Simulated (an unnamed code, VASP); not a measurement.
**CdS5 in VASP and in the unnamed code**

```
CELL_PARAMETERS angstrom
2.97000 -2.97000 0.00000
2.97000 2.97000 0.00000
0.00000 0.00000 7.65000
ATOMIC_POSITIONS crystal
Cd 0.00000 0.00000 0.00000
S 0.75400 0.12800 0.70600
S 0.02000 0.98000 0.50000
S 0.87200 0.24600 0.29400
S 0.50000 0.00000 0.19000
S 0.00000 0.50000 0.81000
```

Alike in both runs: task relaxation of cell and atoms; functional PBE; k mesh 4 × 4 × 2; occupations gaussian, width 0.2 eV; no spin polarisation.

```csv
,VASP,unnamed code
version,VASP 6.6.1,unnamed code
potentials or method,"VASP PAW PBE potentials, release 64 (Cd_sv_GW, S)","scalar-relativistic, plane waves, PAW"
plane-wave cutoff (eV),630,420
valence electrons in the cell,50,50
```

The unnamed code gave:

* gap on the k mesh at the Fermi level, each at its own relaxed structure (eV): 1.44
* relaxed volume (Å³/atom): 29.49
* relaxed length of the cell vector where the two differ most in proportion (Å): 9.251

Question: Estimate VASP's values.

Answer: gap on the k mesh at the Fermi level, each at its own relaxed structure (eV): 1.56; relaxed volume (Å³/atom): 28.10; relaxed length of the cell vector where the two differ most in proportion (Å): 9.043.

Noted on VASP's run: the volume moved by over 15 %.

Time and hardware:

- unnamed code: 39 s of wall time on 1 thread of an Intel Xeon 6975P-C (Granite Rapids), started by `dft run input.yaml --threads 1 --pin off --max-ram 2560MiB --backend cpu --events-out ev --progress --plain --runs-dir out`.

Each run was timed once on a shared host, so it is rough. The unnamed code's time covers its whole relaxation, of 13 steps. The unnamed code was a development build.
